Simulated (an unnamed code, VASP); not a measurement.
## Ag: VASP beside the unnamed code

```
Ag
1.0
     0.00000    2.04310    1.88987
     2.04310    0.00000    1.88987
     2.04310    2.04310    0.00000
Ag
1
Direct
  0.00000 0.00000 0.00000
```

Change from the starting cell: strain -0.0750 x Voigt [0, 0, 1, 0, 0, 0], atoms carried along.

Alike in both runs: task single point; functional r2SCAN; k mesh 20 × 20 × 20; occupations gaussian, width 0.15 eV; no spin polarisation.

|  | VASP | unnamed code |
| --- | --- | --- |
| version | VASP 6.6.1 | unnamed code |
| potentials or method | VASP PAW PBE potentials, release 64 (Ag) | scalar-relativistic, plane waves, PAW |
| plane-wave cutoff (eV) | 520 | 500 |
| valence electrons in the cell | 11 | 19 |

```csv
,VASP,unnamed code,unnamed code less VASP
gap on the k mesh at the Fermi level (eV),none,none,-
pressure (GPa),12.8,12.4,-0.33
"traceless stress, the component that is largest in VASP (GPa)",1.97,1.93,-0.033
```

VASP's potentials were made for PBE, not for r2SCAN. A gap of «none» marks a metal or a gap that the smearing closes. VASP's potentials hold 11 valence electrons a cell and the unnamed code's 19, so a difference there can come from the potentials and not from the codes.

Time and hardware:

|  | VASP | unnamed code |
| --- | --- | --- |
| wall time | not given | 12 s |
| run on | 1 core | 1 thread |
| processor | Intel Xeon 6975P-C (Granite Rapids) | Intel Xeon Platinum 8488C (Sapphire Rapids) |
| launch command | `mpirun -np 1 vasp_std > vasp.out` | `dft run input.yaml --threads 1 --pin off --max-ram 2560MiB --backend cpu --events-out ev --progress --plain --runs-dir out` |

Each run was timed once on a host shared with other jobs, which can slow it. A run may also have computed things that aren't shown. The unnamed code was a development build.
